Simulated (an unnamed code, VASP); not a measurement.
HfGa2Te3 in VASP and in the unnamed code

The input INCAR:

```
ALGO     = Normal         # electronic algorithm
EDIFF    = 1E-6           # SCF threshold, eV
ENCUT    = 520            # plane-wave cutoff, eV
GGA      = PE             # functional
ISIF     = 2              # what is computed and relaxed
ISMEAR   = 0              # smearing method
LASPH    = True           # aspherical terms in the spheres
LCHARG   = True           # write CHGCAR
LELF     = True           # ELF
LREAL    = False          # projectors in reciprocal space
LVHAR    = True         
LWAVE    = False          # write WAVECAR
NBANDS   = 36             # bands
NELM     = 80             # most SCF steps
PREC     = Accurate       # precision mode
SIGMA    = 0.1            # smearing width, eV
```

File KPOINTS:

```
k-points
0
Gamma
  4 4 2
```

File POSCAR:

```
HfGa2Te3
1.0
    4.0885460300      0.0000000000      0.0000000000
    0.0000000000      4.0885460300      0.0000000000
    0.0000000000      0.0000000000      8.9228719000
Hf Ga Te
1 2 3
Direct
    0.5000000000      0.5000000000      0.0000000000
    0.5000000000      0.0000000000      0.7391800300
    0.0000000000      0.5000000000      0.2608199700
    0.5000000000      0.0000000000      0.3822810100
    0.0000000000      0.5000000000      0.6177189900
    0.0000000000      0.0000000000      0.0000000000
```

Input for the unnamed code:

```yaml
crystal:
  lattice:
    - [4.08854603, 0.0, 0.0]
    - [0.0, 4.08854603, 0.0]
    - [0.0, 0.0, 8.9228719]
  atoms:
    - { symbol: Hf, position: [0.5, 0.5, 0.0] }
    - { symbol: Ga, position: [0.5, 0.0, 0.73918003] }
    - { symbol: Ga, position: [0.0, 0.5, 0.26081997] }
    - { symbol: Te, position: [0.5, 0.0, 0.38228101] }
    - { symbol: Te, position: [0.0, 0.5, 0.61771899] }
    - { symbol: Te, position: [0.0, 0.0, 0.0] }
basis:
  ecutwfc: 420
kpoints:
  mp_grid: { grid: [4, 4, 2] }
hamiltonian:
  xc: pbe
scf:
  occupations: { method: gaussian, width: 0.1 }
  lower_state_search: "off"
output:
  forces: true
  stress: true
  eigenvalues: true
```

Change from the starting cell: species swapped into the Hf2Sb3Pd type (P-4m2, No. 115).

Alike in both runs: task single point; functional PBE; k mesh 4 × 4 × 2; occupations gaussian, width 0.1 eV; no spin polarisation.

|  | VASP | unnamed code |
| --- | --- | --- |
| version | VASP 6.6.1 | unnamed code |
| potentials or method | VASP PAW PBE potentials, release 64 (Hf_pv, Ga_d, Te) | scalar-relativistic, plane waves, PAW |
| plane-wave cutoff (eV) | 520 | 420 |
| valence electrons in the cell | 54 | 100 |

The unnamed code gave:

- gap on the k mesh at the Fermi level (eV): none
- pressure (GPa): 0.8
- traceless stress, the component that is largest in VASP (GPa): 1.62
- rms of the force components (eV/Å): 0.368

Question: What did VASP give for the same quantities?

Answer: gap on the k mesh at the Fermi level (eV): none; pressure (GPa): 0.7; traceless stress, the component that is largest in VASP (GPa): 1.68; rms of the force components (eV/Å): 0.365.

Atom by atom the forces differ by 0.004 eV/Å (rms over components). A gap of «none» marks a metal or a gap that the smearing closes. VASP's potentials hold 54 valence electrons a cell and the unnamed code's 100, so a difference there can come from the potentials and not from the codes.

The k mesh is coarse, so the values compare programs but aren't converged. Spin-orbit coupling is off throughout.

Cost of the runs:

- unnamed code: 17 s of wall time on 1 thread of an Intel Xeon at 2.5 GHz (Skylake/Cascade Lake), started by `dft run input.yaml --threads 1 --pin off --max-ram 2560MiB --backend cpu --events-out ev --progress --plain --runs-dir out`.

Each run was timed once on a host shared with other jobs, which can slow it. A run may also have computed things that aren't shown. The unnamed code was a development build.
